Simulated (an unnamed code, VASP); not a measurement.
**Two plane-wave programs on LuAlN2**

The input INCAR:

```
SYSTEM = LuAlN2
  PREC = Accurate
  ENCUT = 520
  EDIFF = 1E-6
  ISMEAR = 0
  SIGMA = 0.01
  LREAL = .False.
  LASPH = .True.
  NELM = 60
  ALGO = Normal
  ISIF = 2
  LWAVE = .False.
  LCHARG = .False.
  GGA = PE
  NBANDS = 27
```

KPOINTS

```
Automatic mesh
0
Gamma
  8 8 8
  0 0 0
```

File POSCAR:

```
LuAlN2
1.0
    1.5499771116      0.8948797026      4.9826691454
   -1.5499771116      0.8948797026      4.9826691454
    0.0000000000     -1.7897594052      4.9826691454
Al Lu N
1 1 2
Direct
    1.0000000000      0.0000000000      0.0000000000
    0.5000000000      0.5000000000      0.5000000000
    0.2594600289      0.2594600289      0.2594600289
    0.7405399711      0.7405399711      0.7405399711
```

Input for the unnamed code:

```yaml
crystal:
  lattice:
    - [1.5499771116, 0.8948797026, 4.9826691454]
    - [-1.5499771116, 0.8948797026, 4.9826691454]
    - [0.0, -1.7897594052, 4.9826691454]
  atoms:
    - { symbol: Al, position: [1.0, 0.0, 0.0] }
    - { symbol: Lu, position: [0.5, 0.5, 0.5] }
    - { symbol: "N", position: [0.2594600289, 0.2594600289, 0.2594600289] }
    - { symbol: "N", position: [0.7405399711, 0.7405399711, 0.7405399711] }
kpoints:
  mp_grid: { grid: [8, 8, 8] }
hamiltonian:
  xc: pbe
scf:
  occupations: { method: fixed }
  n_extra_bands: 5
output:
  forces: true
  stress: true
  eigenvalues: true
```

Alike in both runs: task single point; functional PBE; k mesh 8 × 8 × 8; no spin polarisation.

```csv
,VASP,unnamed code
version,VASP 6.6.1,unnamed code
potentials or method,"VASP PAW PBE potentials, release 64 (Al, Lu, N)","plane waves, PAW"
plane-wave cutoff (eV),520,420
occupations,"gaussian, width 0.01 eV",fixed
valence electrons in the cell,38,38
```

```tsv
	VASP	unnamed code	unnamed code less VASP
gap on the k mesh at the Fermi level (eV)	0.47	0.47	0.000
pressure (GPa)	15.0	14.2	-0.83
traceless stress, the component that is largest in VASP (GPa)	0.21	0.17	-0.038
rms of the force components (eV/Å)	0.119	0.084	-0.0357
```

Atom by atom the forces differ by 0.036 eV/Å (rms over components).

Spin-orbit coupling is off throughout.

Run times:

- unnamed code: 2 s of wall time on 2 threads of an Arm Neoverse V2, started by `dft run input.yaml --threads 2 --pin off --max-ram 2764MiB --backend cpu --events-out ev --progress --plain --runs-dir out`.

Each run was timed once on a shared host, so it is rough. A time includes anything else that the run computed. The unnamed code was a development build. These times show the scale of the cost.
